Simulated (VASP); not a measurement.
# ZrO2 (m.b) (Fm-3m) in VASP: single point with PBE

Aim: the single point of ZrO2 (m.b) with PBE.

All numbers are computed with VASP 6.6.1; they aren't measurements. Logs are shortened: lines on timing, memory, paths and dates and some standing lists are left out, and cuts for length are marked.

### 1 The cell of the first run

The structure is cubic, space group Fm-3m (No. 225). The conventional cell has a = 5.116 Å, b = 5.116 Å, c = 5.116 Å, α = 90.00°, β = 90.00°, γ = 90.00°. Zr (site symmetry m-3m) has 8 O at 2.22 Å within 2.9 Å. Within 2.9 Å of O (site symmetry -43m) lie 4 Zr at 2.22 Å and 6 O at 2.56 Å.

### 2 Single point, PBE

Contents of INCAR:

```
SYSTEM = ZrO2
PREC     = Accurate       ! precision mode
ENCUT    = 600            ! plane-wave cutoff, eV
EDIFF    = 1E-6           ! SCF threshold, eV
ISMEAR   = 0              ! smearing method
SIGMA    = 0.02           ! smearing width, eV
LREAL    = .False.        ! projectors in reciprocal space
LASPH    = .True.         ! aspherical terms in the spheres
NELM     = 120            ! most SCF steps
ALGO     = Normal         ! electronic algorithm
ISIF     = 2              ! what is computed and relaxed
LWAVE    = .False.        ! write WAVECAR
LCHARG   = .False.        ! write CHGCAR
GGA      = PE             ! functional
NBANDS   = 19             ! bands
GGA_COMPAT= .False.
```

Contents of KPOINTS:

```
Automatic mesh
0
Gamma
  8 8 8
  0 0 0
```

Contents of POSCAR:

```
ZrO2
1.0
    0.0000000000      2.5579375646      2.5579375646
    2.5579375646      0.0000000000      2.5579375646
    2.5579375646      2.5579375646      0.0000000000
Zr O
1 2
Direct
    0.0000000000      0.0000000000      0.0000000000
    0.2500000000      0.2500000000      0.2500000000
    0.7500000000      0.7500000000      0.7500000000
```

Potentials or basis: VASP PAW PBE potentials, release 64 (Zr_sv, O).

The run is started by

```console
cat potpaw_PBE.64/Zr_sv/POTCAR potpaw_PBE.64/O/POTCAR > POTCAR
mpirun -np 1 vasp_std > vasp.out
```

OUTCAR:

```text
SYSTEM = ZrO2
   PREC = Accurate
   ENCUT = 600
   EDIFF = 1E-6
   ISMEAR = 0
   LREAL = .False.
   LASPH = .True.
   NELM = 120
   ISIF = 2
   GGA = PE

 ion  position               nearest neighbor table
   1  0.000  0.000  0.000-   3 2.22   3 2.22   3 2.22   2 2.22   3 2.22   2 2.22   2 2.22   2 2.22

   2  0.250  0.250  0.250-   1 2.22   1 2.22   1 2.22   1 2.22
   3  0.750  0.750  0.750-   1 2.22   1 2.22   1 2.22   1 2.22

  LATTYP: Found a face centered cubic cell.
 ALAT       =     5.1158751292

  Lattice vectors:

 A1 = (   0.0000000000,   2.5579375646,   2.5579375646)
 A2 = (   2.5579375646,   0.0000000000,   2.5579375646)
 A3 = (   2.5579375646,   2.5579375646,   0.0000000000)

Analysis of symmetry for initial positions (statically):
=====================================================================
 Subroutine PRICEL returns:
 Original cell was already a primitive cell.

 Routine SETGRP: Setting up the symmetry group for a
 face centered cubic supercell.

 Subroutine GETGRP returns: Found 48 space group operations
 (whereof 48 operations were pure point group operations)
 out of a pool of 48 trial point group operations.

The static configuration has the point symmetry O_h .

Analysis of symmetry for dynamics (positions and initial velocities):
=====================================================================
 Subroutine PRICEL returns:
 Original cell was already a primitive cell.

 Routine SETGRP: Setting up the symmetry group for a
 face centered cubic supercell.

 Subroutine GETGRP returns: Found 48 space group operations
 (whereof 48 operations were pure point group operations)
 out of a pool of 48 trial point group operations.

The dynamic configuration has the point symmetry O_h .

 Subroutine INISYM returns: Found 48 space group operations
 (whereof 48 operations are pure point group operations),
 and found     1 'primitive' translations

----------------------------------------------------------------------------------------

                                     Primitive cell

  volume of cell :      33.4734

  direct lattice vectors                    reciprocal lattice vectors
     0.000000000  2.557937565  2.557937565    -0.195469978  0.195469978  0.195469978
[... 72 lines left out ...]
   total plane-waves  NPLWV =  27000
   dimension x,y,z NGX =    30 NGY =   30 NGZ =   30
   dimension x,y,z NGXF=    60 NGYF=   60 NGZF=   60
   ions per type =               1   2
   NGX,Y,Z   is equivalent  to a cutoff of  13.79, 13.79, 13.79 a.u.
   NGXF,Y,Z  is equivalent  to a cutoff of  27.57, 27.57, 27.57 a.u.
 SYSTEM =  ZrO2
   PREC   = accura    normal or accurate (medium, high low for compatibility)
   ISTART =      0    job   : 0-new  1-cont  2-samecut
   ICHARG =      2    charge: 1-file 2-atom 10-const
   ISPIN  =      1    spin polarized calculation?
   LNONCOLLINEAR =      F non collinear calculations
   LSORBIT =      F    spin-orbit coupling
   LASPH  =      T    aspherical Exc in radial PAW
   ENCUT  =  600.0 eV  44.10 Ry    6.64 a.u.   7.22  7.22  7.22*2*pi/ulx,y,z
   NELM   =    120;   NELMIN=  2; NELMDL= -5     # of ELM steps
   EDIFF  = 0.1E-05   stopping-criterion for ELM
   LREAL  =      F    real-space projection
[... 7 lines left out ...]
   TEBEG  =    0.0;   TEEND  =   0.0 temperature during run
   PSTRESS=    0.0 pullay stress
   NELECT =      24.0000    total number of electrons
   NUPDOWN=      -1.0000    fix difference up-down
   EMIN   =  10.00;   EMAX   =-10.00  energy-range for DOS
   EFERMI =   0.00;   METHOD = LEGACY
   ISMEAR =     0;   SIGMA  =   0.02  broadening in eV -4-tet -1-fermi 0-gaus
   EFERMI_NEDOS =   21; number of points for ismear=-14 and -15
   IALGO  =     38    algorithm
   IMIX   =      4    mixing-type and parameters
     AMIX     =   0.40;   BMIX     =  1.00
     AMIX_MAG =   1.60;   BMIX_MAG =  1.00
  volume/ion in A,a.u.               =      11.16        75.30
  Fermi-wavevector in a.u.,A,eV,Ry     =   1.465251  2.768923 29.211164  2.146960
  Thomas-Fermi vector in A             =   2.581130
   LORBIT       =      0    0 simple, 1 ext, 2 COOP (PROOUT), +10 PAW based schemes
   GGA     = PE    functional components
   LHFCALC =     F    Hartree Fock is set to
   AEXX    =    0.0000 exact exchange contribution
   IVDW    =     0    specifies the selected vdW correction
   LEPSILON=     F    determine dielectric tensor
   LRPA    =     F    only Hartree local field effects (RPA)
 non-spin polarized calculation
 Gauss-broadening in eV      SIGMA  =   0.02
  energy-cutoff  :      600.00
  volume of cell :       33.47
 maximum number of plane-waves:      1139
 NGX is ok and might be reduce to    30
   NGX = 15   NGY = 15   NGZ = 15

 number of electron      23.9999994 magnetization

 Free energy of the ion-electron system (eV)
  ---------------------------------------------------
  ext. energy  EPLUGINS =         0.00000000
  ---------------------------------------------------
  free energy    TOTEN  =       -28.57332247 eV

  energy without entropy =      -28.57332247  energy(sigma->0) =      -28.57332247

 E-fermi :   7.1432     XC(G=0): -11.7009

 val. band max:        7.0504803164   @ k =   0.5000   0.5000   0.0000
 cond. band min:      10.3623174606   @ k =   0.0000   0.0000   0.0000
 fundamental gap:      3.3118371442
 Fermi energy:         7.1432082559

 k-point     1 :       0.0000    0.0000    0.0000
  band No.  band energies     occupation
      1     -41.1094      2.00000
      2     -18.9277      2.00000
      3     -18.9277      2.00000
      4     -18.9277      2.00000
      5     -11.0726      2.00000
      6      -8.5716      2.00000
[... 505 lines left out ...]
      6      -9.1686      2.00000
[... 11 lines left out ...]
     18      17.6358      0.00000
     19      21.3972      0.00000

 [... further k-points ...]
[... 5 lines left out ...]
  --------------------------------------------------------------------------------------
  -------------------------------------------------------------------------------------
  Total        0.0143585      0.0143585      0.0143585     -0.0000000     -0.0000000      0.0000000
  in kB        0.6872589      0.6872589      0.6872589     -0.0000000     -0.0000000      0.0000000
  external PRESSURE =       0.6872589 kB  Pullay stress =       0.0000000 kB

 VOLUME and BASIS-vectors are now :
 -----------------------------------------------------------------------------
  energy-cutoff  :      600.00
  volume of cell :       33.47
      direct lattice vectors                 reciprocal lattice vectors
     0.000000000  2.557937565  2.557937565    -0.195469978  0.195469978  0.195469978
     2.557937565  0.000000000  2.557937565     0.195469978 -0.195469978  0.195469978
     2.557937565  2.557937565  0.000000000     0.195469978  0.195469978 -0.195469978

 POSITION                                       TOTAL-FORCE (eV/Angst)
 -----------------------------------------------------------------------------------
      0.00000      0.00000      0.00000        -0.000000      0.000000     -0.000000
      1.27897      1.27897      1.27897         0.000000      0.000000      0.000000
      3.83691      3.83691      3.83691        -0.000000     -0.000000     -0.000000
 -----------------------------------------------------------------------------------
    total drift:                                0.000000     -0.000000      0.000000

  FREE ENERGIE OF THE ION-ELECTRON SYSTEM (eV)
  ---------------------------------------------------
  free  energy   TOTEN  =       -28.5733224694 eV

  energy  without entropy=      -28.5733224694  energy(sigma->0) =      -28.57332247
```

OSZICAR:

```text
N       E                     dE             d eps       ncg     rms          rms(c)
DAV:   1     0.194537130779E+03    0.19454E+03   -0.15412E+04  1102   0.145E+03
DAV:   2    -0.251070691098E+02   -0.21964E+03   -0.21242E+03  1374   0.362E+02
DAV:   3    -0.347658650572E+02   -0.96588E+01   -0.96005E+01  1630   0.712E+01
DAV:   4    -0.349487109828E+02   -0.18285E+00   -0.18252E+00  1471   0.791E+00
DAV:   5    -0.349513286764E+02   -0.26177E-02   -0.26175E-02  1366   0.887E-01    0.235E+01
DAV:   6    -0.286795794268E+02    0.62717E+01   -0.23448E+01  1172   0.395E+01    0.810E+00
DAV:   7    -0.286073398451E+02    0.72240E-01   -0.10276E+00  1324   0.784E+00    0.654E+00
DAV:   8    -0.285909260734E+02    0.16414E-01   -0.36928E-01  1207   0.566E+00    0.275E+00
DAV:   9    -0.285720825930E+02    0.18843E-01   -0.54176E-02  1214   0.210E+00    0.345E-01
DAV:  10    -0.285734774480E+02   -0.13949E-02   -0.60075E-03  1272   0.725E-01    0.322E-01
DAV:  11    -0.285732909733E+02    0.18647E-03   -0.81733E-04  1213   0.287E-01    0.342E-02
DAV:  12    -0.285733309932E+02   -0.40020E-04   -0.91134E-05  1202   0.721E-02    0.505E-02
DAV:  13    -0.285733217027E+02    0.92905E-05   -0.30334E-05  1344   0.424E-02    0.581E-03
DAV:  14    -0.285733230056E+02   -0.13029E-05   -0.39622E-06  1232   0.197E-02    0.131E-02
DAV:  15    -0.285733224694E+02    0.53622E-06   -0.11793E-06   957   0.103E-02
   1 F= -.28573322E+02 E0= -.28573322E+02  d E =-.305236E-13
```

Run time: 14 s. Hardware: 1 thread of Intel Xeon 6975P-C (Granite Rapids), shared host; peak memory 0.18 GiB.

Results:

```
Free energy            : -28.5733 eV
Pressure               : 0.1 GPa
Band gap on the k mesh : 3.31 eV, indirect (least direct gap 3.74 eV)
```
